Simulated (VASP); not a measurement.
# NbSb (F-43m) in VASP: settings compared

The runs below take NbSb through single point, with PBE, PBE+D3(BJ).

All numbers are computed with VASP 6.6.1; they aren't measurements. Logs are shortened: lines on timing, memory, paths and dates and some standing lists are left out, and cuts for length are marked.

### Step 1. The cell of the first run

Symmetry: F-43m, No. 216, cubic system. Conventional cell: a = 6.252 Å, b = 6.252 Å, c = 6.252 Å, α = 90.00°, β = 90.00°, γ = 90.00°. Within 3.6 Å of Nb (site symmetry -43m) lie 4 Sb at 2.71 Å. Within 3.6 Å of Sb (site symmetry -43m) lie 4 Nb at 2.71 Å.

### Step 2. Single point, PBE (30.54 Å³/atom)

Input file INCAR:

```
SYSTEM = NbSb
PREC = Accurate
ENCUT = 500
EDIFF = 1E-6
ISMEAR = 0
SIGMA = 0.05
LREAL = .False.
LASPH = .True.
NELM = 120
ALGO = Normal
ISIF = 2
LWAVE = .False.
LCHARG = .False.
GGA = PE
NBANDS = 16
GGA_COMPAT = .False.
```

Input file KPOINTS:

```
regular mesh
0
Gamma
  10 10 10
  0 0 0
```

Input file POSCAR:

```
NbSb
1.0
    0.0000000000      3.1258963724      3.1258963724
    3.1258963724      0.0000000000      3.1258963724
    3.1258963724      3.1258963724      0.0000000000
Nb Sb
1 1
Direct
    0.0000000000      0.0000000000      0.0000000000
    0.2500000000      0.2500000000      0.2500000000
```

Potentials or basis: VASP PAW PBE potentials, release 64 (Nb_sv, Sb).

Run with:

```
$ cat potpaw_PBE.64/Nb_sv/POTCAR potpaw_PBE.64/Sb/POTCAR > POTCAR
$ mpirun -np 1 vasp_std > vasp.out
```

OUTCAR:

```text
SYSTEM = NbSb
   PREC = Accurate
   ENCUT = 500
   EDIFF = 1E-6
   ISMEAR = 0
   LREAL = .False.
   LASPH = .True.
   NELM = 120
   ISIF = 2
   GGA = PE

 ion  position               nearest neighbor table
   1  0.000  0.000  0.000-   2 2.71   2 2.71   2 2.71   2 2.71
   2  0.250  0.250  0.250-   1 2.71   1 2.71   1 2.71   1 2.71

  LATTYP: Found a face centered cubic cell.
 ALAT       =     6.2517927448

  Lattice vectors:

 A1 = (   0.0000000000,   3.1258963724,   3.1258963724)
 A2 = (   3.1258963724,   0.0000000000,   3.1258963724)
 A3 = (   3.1258963724,   3.1258963724,   0.0000000000)

Analysis of symmetry for initial positions (statically):
=====================================================================
 Subroutine PRICEL returns:
 Original cell was already a primitive cell.

 Routine SETGRP: Setting up the symmetry group for a
 face centered cubic supercell.

 Subroutine GETGRP returns: Found 24 space group operations
 (whereof 24 operations were pure point group operations)
 out of a pool of 48 trial point group operations.

The static configuration has the point symmetry T_d .

Analysis of symmetry for dynamics (positions and initial velocities):
=====================================================================
 Subroutine PRICEL returns:
 Original cell was already a primitive cell.

 Routine SETGRP: Setting up the symmetry group for a
 face centered cubic supercell.

 Subroutine GETGRP returns: Found 24 space group operations
 (whereof 24 operations were pure point group operations)
 out of a pool of 48 trial point group operations.

The dynamic configuration has the point symmetry T_d .

 Subroutine INISYM returns: Found 24 space group operations
 (whereof 24 operations are pure point group operations),
 and found     1 'primitive' translations

----------------------------------------------------------------------------------------

                                     Primitive cell

  volume of cell :      61.0877

  direct lattice vectors                    reciprocal lattice vectors
     0.000000000  3.125896372  3.125896372    -0.159954119  0.159954119  0.159954119
     3.125896372  0.000000000  3.125896372     0.159954119 -0.159954119  0.159954119
     3.125896372  3.125896372  0.000000000     0.159954119  0.159954119 -0.159954119

  length of vectors
     4.420685044  4.420685044  4.420685044     0.277048661  0.277048661  0.277048661

  position of ions in fractional coordinates (direct lattice)
     0.000000000  0.000000000  0.000000000
     0.250000000  0.250000000  0.250000000

  ion indices of the primitive-cell ions
   primitive index   ion index
                 1           1
                 2           2

----------------------------------------------------------------------------------------

 KPOINTS: regular mesh

Automatic generation of k-mesh.
 Grid dimensions read from file:
 generate k-points for:   10   10   10

 Generating k-lattice:

  Cartesian coordinates                     Fractional coordinates (reciprocal lattice)
    -0.015995412  0.015995412  0.015995412     0.100000000  0.000000000  0.000000000
     0.015995412 -0.015995412  0.015995412     0.000000000  0.100000000  0.000000000
     0.015995412  0.015995412 -0.015995412     0.000000000  0.000000000  0.100000000

  Length of vectors
     0.027704866  0.027704866  0.027704866

  Shift w.r.t. Gamma in fractional coordinates (k-lattice)
     0.000000000  0.000000000  0.000000000

 Subroutine IBZKPT returns following result:
 ===========================================

 Found     47 irreducible k-points:

 Following reciprocal coordinates:
            Coordinates               Weight
  0.000000  0.000000  0.000000      1.000000
  0.100000  0.000000  0.000000      8.000000
  0.200000  0.000000  0.000000      8.000000
  0.300000  0.000000  0.000000      8.000000
  0.400000  0.000000  0.000000      8.000000
  0.500000  0.000000  0.000000      4.000000
[... 16 lines left out ...]
  0.300000  0.300000  0.000000      6.000000
  0.400000  0.300000  0.000000     24.000000
 [... further k-points ...]
   k-points           NKPTS =     47   k-points in BZ     NKDIM =     47   number of bands    NBANDS=     16
   number of dos      NEDOS =    301   number of ions     NIONS =      2
   total plane-waves  NPLWV =  32768
   dimension x,y,z NGX =    32 NGY =   32 NGZ =   32
   dimension x,y,z NGXF=    64 NGYF=   64 NGZF=   64
   ions per type =               1   1
   NGX,Y,Z   is equivalent  to a cutoff of  12.03, 12.03, 12.03 a.u.
   NGXF,Y,Z  is equivalent  to a cutoff of  24.07, 24.07, 24.07 a.u.
 SYSTEM =  NbSb
   PREC   = accura    normal or accurate (medium, high low for compatibility)
   ISTART =      0    job   : 0-new  1-cont  2-samecut
   ICHARG =      2    charge: 1-file 2-atom 10-const
   ISPIN  =      1    spin polarized calculation?
   LNONCOLLINEAR =      F non collinear calculations
   LSORBIT =      F    spin-orbit coupling
   LASPH  =      T    aspherical Exc in radial PAW
   ENCUT  =  500.0 eV  36.75 Ry    6.06 a.u.   8.06  8.06  8.06*2*pi/ulx,y,z
   NELM   =    120;   NELMIN=  2; NELMDL= -5     # of ELM steps
   EDIFF  = 0.1E-05   stopping-criterion for ELM
   LREAL  =      F    real-space projection
   EDIFFG = 0.1E-04   stopping-criterion for IOM
   NSW    =      0    number of steps for IOM
   IBRION =     -1    ionic relax: 0-MD 1-quasi-New 2-CG
   NFREE  =      0    steps in history (QN), initial steepest desc. (CG)
   ISIF   =      2    stress and relaxation
   ISYM   =      2    0-nonsym 1-usesym 2-fastsym
   POTIM  = 0.5000    time-step for ionic-motion
   TEBEG  =    0.0;   TEEND  =   0.0 temperature during run
   PSTRESS=    0.0 pullay stress
   NELECT =      18.0000    total number of electrons
   NUPDOWN=      -1.0000    fix difference up-down
   EMIN   =  10.00;   EMAX   =-10.00  energy-range for DOS
   EFERMI =   0.00;   METHOD = LEGACY
   ISMEAR =     0;   SIGMA  =   0.05  broadening in eV -4-tet -1-fermi 0-gaus
   EFERMI_NEDOS =   21; number of points for ismear=-14 and -15
   IALGO  =     38    algorithm
   IMIX   =      4    mixing-type and parameters
     AMIX     =   0.40;   BMIX     =  1.00
     AMIX_MAG =   1.60;   BMIX_MAG =  1.00
  volume/ion in A,a.u.               =      30.54       206.12
  Fermi-wavevector in a.u.,A,eV,Ry     =   1.089384  2.058638 16.146823  1.186758
  Thomas-Fermi vector in A             =   2.225586
   LORBIT       =      0    0 simple, 1 ext, 2 COOP (PROOUT), +10 PAW based schemes
   GGA     = PE    functional components
   LHFCALC =     F    Hartree Fock is set to
   AEXX    =    0.0000 exact exchange contribution
   IVDW    =     0    specifies the selected vdW correction
   LEPSILON=     F    determine dielectric tensor
   LRPA    =     F    only Hartree local field effects (RPA)
 non-spin polarized calculation
 Gauss-broadening in eV      SIGMA  =   0.05
  energy-cutoff  :      500.00
  volume of cell :       61.09
 maximum number of plane-waves:      1572
   NGX = 17   NGY = 17   NGZ = 17

 number of electron      18.0000000 magnetization

 Free energy of the ion-electron system (eV)
  ---------------------------------------------------
  ext. energy  EPLUGINS =         0.00000000
  ---------------------------------------------------
  free energy    TOTEN  =       -12.53169910 eV

  energy without entropy =      -12.52749643  energy(sigma->0) =      -12.52959776

 E-fermi :   6.0458     XC(G=0):  -9.4304

 val. band max:        6.0346815163   @ k =   0.3000   0.0000   0.0000
 cond. band min:       6.0506688188   @ k =  -0.3000   0.3000   0.1000
 fundamental gap:      0.0159873025
 Fermi energy:         6.0457794581

 k-point     1 :       0.0000    0.0000    0.0000
  band No.  band energies     occupation
      1     -49.3568      2.00000
      2     -25.4352      2.00000
      3     -25.4352      2.00000
      4     -25.4352      2.00000
      5      -4.0823      2.00000
      6       3.3331      2.00000
[... 8 lines left out ...]
     15      12.6646      0.00000
     16      12.6646      0.00000

 k-point     2 :       0.1000    0.0000    0.0000
  band No.  band energies     occupation
      1     -49.3566      2.00000
      2     -25.4383      2.00000
      3     -25.4357      2.00000
      4     -25.4357      2.00000
      5      -4.0065      2.00000
      6       3.1961      2.00000
[... 8 lines left out ...]
     15      12.6323      0.00000
     16      12.8276      0.00000

 k-point     3 :       0.2000    0.0000    0.0000
  band No.  band energies     occupation
      1     -49.3562      2.00000
      2     -25.4464      2.00000
      3     -25.4370      2.00000
      4     -25.4370      2.00000
      5      -3.7990      2.00000
      6       2.8888      2.00000
[... 8 lines left out ...]
     15      12.5625      0.00000
     16      13.2369      0.00000

 k-point     4 :       0.3000    0.0000    0.0000
  band No.  band energies     occupation
      1     -49.3557      2.00000
      2     -25.4563      2.00000
      3     -25.4385      2.00000
      4     -25.4385      2.00000
      5      -3.5218      2.00000
      6       2.5854      2.00000
[... 8 lines left out ...]
     15      13.0207      0.00000
     16      13.6804      0.00000
[... 324 lines left out ...]
 k-point    22 :      -0.2000    0.2000    0.0000
  band No.  band energies     occupation
      1     -49.3555      2.00000
      2     -25.4558      2.00000
      3     -25.4436      2.00000
      4     -25.4385      2.00000
      5      -3.4261      2.00000
      6       2.6460      2.00000
[... 8 lines left out ...]
     15      12.2556      0.00000
     16      13.7734      0.00000

 k-point    23 :       0.3000    0.3000    0.0000
  band No.  band energies     occupation
      1     -49.3554      2.00000
      2     -25.4567      2.00000
      3     -25.4429      2.00000
      4     -25.4429      2.00000
      5      -3.3282      2.00000
      6       2.3282      2.00000
[... 8 lines left out ...]
     15      12.3299      0.00000
     16      15.1850      0.00000

 k-point    24 :       0.4000    0.3000    0.0000
  band No.  band energies     occupation
      1     -49.3550      2.00000
      2     -25.4615      2.00000
      3     -25.4451      2.00000
      4     -25.4443      2.00000
      5      -3.1319      2.00000
      6       2.2272      2.00000
[... 8 lines left out ...]
     15      12.4946      0.00000
     16      15.0622      0.00000

 [... further k-points ...]
[... 5 lines left out ...]
  --------------------------------------------------------------------------------------
  -------------------------------------------------------------------------------------
  Total        0.4817465      0.4817465      0.4817465      0.0000000      0.0000000      0.0000000
  in kB       12.6350061     12.6350061     12.6350061      0.0000000      0.0000000      0.0000000
  external PRESSURE =      12.6350061 kB  Pullay stress =       0.0000000 kB

 VOLUME and BASIS-vectors are now :
 -----------------------------------------------------------------------------
  energy-cutoff  :      500.00
  volume of cell :       61.09
      direct lattice vectors                 reciprocal lattice vectors
     0.000000000  3.125896372  3.125896372    -0.159954119  0.159954119  0.159954119
     3.125896372  0.000000000  3.125896372     0.159954119 -0.159954119  0.159954119
     3.125896372  3.125896372  0.000000000     0.159954119  0.159954119 -0.159954119

 POSITION                                       TOTAL-FORCE (eV/Angst)
 -----------------------------------------------------------------------------------
      0.00000      0.00000      0.00000        -0.000000     -0.000000     -0.000000
      1.56295      1.56295      1.56295         0.000000      0.000000      0.000000
 -----------------------------------------------------------------------------------
    total drift:                                0.000000      0.000000      0.000000

  FREE ENERGIE OF THE ION-ELECTRON SYSTEM (eV)
  ---------------------------------------------------
  free  energy   TOTEN  =       -12.5316990972 eV

  energy  without entropy=      -12.5274964267  energy(sigma->0) =      -12.52959776
```

It used 34 s of CPU time on 1 thread of Intel Xeon 8481C (shared host).

What came out:

* Free energy: -12.5317 eV
* Pressure: 1.3 GPa
* Band gap on the k mesh: zero (bands 9 and 10 overlap by 0.33 eV)

Caveat: spin-orbit coupling is left out, which moves the levels of the heavy elements.

### Step 3. Single point, PBE+D3(BJ)

This run uses another cell than the first one, of 31.17 Å³/atom.

Input file INCAR:

```
PREC     = Accurate       # precision mode
ENCUT    = 500            # plane-wave cutoff, eV
EDIFF    = 1E-6           # SCF threshold, eV
ISMEAR   = 0              # smearing method
SIGMA    = 0.05           # smearing width, eV
LREAL    = F              # projectors in reciprocal space
LASPH    = T              # aspherical terms in the spheres
NELM     = 120            # most SCF steps
ALGO     = Normal         # electronic algorithm
ISIF     = 2              # what is computed and relaxed
LWAVE    = F              # write WAVECAR
LCHARG   = F              # write CHGCAR
GGA      = PE             # functional
IVDW     = 12             # dispersion correction
NBANDS   = 16             # bands
GGA_COMPAT= F
```

Input file KPOINTS:

```
regular mesh
0
Gamma
  10 10 10
```

Input file POSCAR:

```
NbSb
1.0
    0.0000000000      3.1470179345      3.1470179345
    3.1470179345      0.0000000000      3.1470179345
    3.1470179345      3.1470179345      0.0000000000
Nb Sb
1 1
Direct
    0.0000000000      0.0000000000      0.0000000000
    0.2500000000      0.2500000000      0.2500000000
```

Potentials or basis: VASP PAW PBE potentials, release 64 (Nb_sv, Sb).

Run with:

```
$ cat potpaw_PBE.64/Nb_sv/POTCAR potpaw_PBE.64/Sb/POTCAR > POTCAR
$ mpirun -np 1 vasp_std > vasp.out
```

Run time: 32 s. Hardware: 1 thread of Intel Xeon 8481C, shared host; peak memory 0.21 GiB.

The run converged. Its results:

```yaml
Free_energy: -13.4137 eV
Pressure: -2.7 GPa
Band_gap_on_the_k_mesh: zero (bands 9 and 10 overlap by 0.32 eV)
Dispersion_energy_per_atom: -0.439 eV
```

Levels at points of the mesh, in eV from the Fermi level:
```csv
k point,band 5,band 6,band 7,band 8,band 9,band 10,band 11,band 12,band 13,band 14
"(0.00, 0.00, 0.00)",-10.05,-2.67,-2.67,-2.67,0.02,0.02,2.84,5.09,5.09,5.09
"(0.50, 0.00, 0.00)",-9.18,-3.67,-2.36,-2.36,0.23,0.23,0.38,2.88,2.88,4.24
"(0.50, 0.50, 0.00)",-8.87,-3.99,-1.66,-1.66,-0.72,0.44,0.47,1.05,1.05,5.71
```

Caveat: spin-orbit coupling is left out, which moves the levels of the heavy elements.

### Step 4. Single point, PBE

This run uses another cell than the first one, of 21.56 Å³/atom.

Input file INCAR:

```
ALGO     = Normal         # electronic algorithm
EDIFF    = 1E-6           # SCF threshold, eV
ENCUT    = 500            # plane-wave cutoff, eV
GGA      = PE             # functional
GGA_COMPAT= False        
ISIF     = 2              # what is computed and relaxed
ISMEAR   = 0              # smearing method
LASPH    = True           # aspherical terms in the spheres
LCHARG   = False          # write CHGCAR
LREAL    = False          # projectors in reciprocal space
LWAVE    = False          # write WAVECAR
NBANDS   = 16             # bands
NELM     = 120            # most SCF steps
PREC     = Accurate       # precision mode
SIGMA    = 0.05           # smearing width, eV
```

Input file KPOINTS:

```
k-points
0
Gamma
  10 10 10
```

Input file POSCAR:

```
NbSb
1.0
    0.0000000000      2.7832331309      2.7832331309
    2.7832331309      0.0000000000      2.7832331309
    2.7832331309      2.7832331309      0.0000000000
Nb Sb
1 1
Direct
    0.0000000000      0.0000000000      0.0000000000
    0.2500000000      0.2500000000      0.2500000000
```

Run with:

```
$ cat potpaw_PBE.64/Nb_sv/POTCAR potpaw_PBE.64/Sb/POTCAR > POTCAR
$ mpirun -np 1 vasp_std > vasp.out
```

It took 70 s on 1 thread of Intel Xeon (Emerald Rapids), shared host; peak memory 0.18 GiB.

The run converged. Its results:

- Free energy: -10.2103 eV
- Pressure: 53.3 GPa
- Band gap on the k mesh: zero (bands 9 and 10 overlap by 0.60 eV)

Levels at points of the mesh, in eV from the Fermi level:
```tsv
k point	band 5	band 6	band 7	band 8	band 9	band 10	band 11	band 12	band 13	band 14
(0.00, 0.00, 0.00)	-11.51	-3.54	-3.54	-3.54	-0.02	-0.02	4.43	6.89	6.89	6.89
(0.50, 0.00, 0.00)	-9.90	-4.61	-3.09	-3.09	0.37	0.37	0.87	4.39	4.39	5.10
(0.50, 0.50, 0.00)	-9.29	-5.41	-1.51	-1.51	-1.46	0.53	1.42	1.45	1.45	8.00
```

Caveat: the cell stands under pressure; spin-orbit coupling is left out, which moves the levels of the heavy elements.

(Continued in part 2 of 2.)

The gap in the log of VASP goes by the Fermi energy; the results here count the filled bands.